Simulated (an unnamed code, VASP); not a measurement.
**One calculation of Hg, two programs**

```
Hg
1.0
     2.77575    0.00000    0.00000
    -1.38787    2.40387    0.00000
     0.00000    0.00000    5.28929
Hg
2
Direct
  0.33333 0.66667 0.25000
  0.66667 0.33333 0.75000
```

Alike in both runs: task relaxation of cell and atoms; functional PBEsol; k mesh 12 × 12 × 4; occupations gaussian, width 0.1 eV; no spin polarisation.

```csv
,VASP,unnamed code
version,VASP 6.6.1,unnamed code
potentials or method,"VASP PAW PBE potentials, release 64 (Hg_sv_GW)","scalar-relativistic, plane waves, PAW"
plane-wave cutoff (eV),550,420
valence electrons in the cell,40,40
```

|  | VASP | unnamed code | unnamed code less VASP |
| --- | --- | --- | --- |
| gap on the k mesh at the Fermi level, each at its own relaxed structure (eV) | none | none | - |
| relaxed volume (Å³/atom) | 22.06 | 23.02 | +0.966 |
| relaxed length of the cell vector where the two differ most in proportion (Å) | 3.045 | 3.100 | +0.0553 |

VASP's potentials were made for PBE, not for PBEsol. A gap of «none» marks a metal or a gap that the smearing closes.

Neither program's run includes spin-orbit coupling. Noted on VASP's run: the volume moved by over 15 %.

Run times:

- unnamed code: 20 s of wall time on 1 thread of an Arm Neoverse V1, started by `dft run input.yaml --threads 1 --pin off --max-ram 2560MiB --backend cpu --events-out ev --progress --plain --runs-dir out`.

Each run was timed once on a host shared with other jobs, which can slow it. The unnamed code's time covers its whole relaxation, of 8 steps. The unnamed code was a development build.
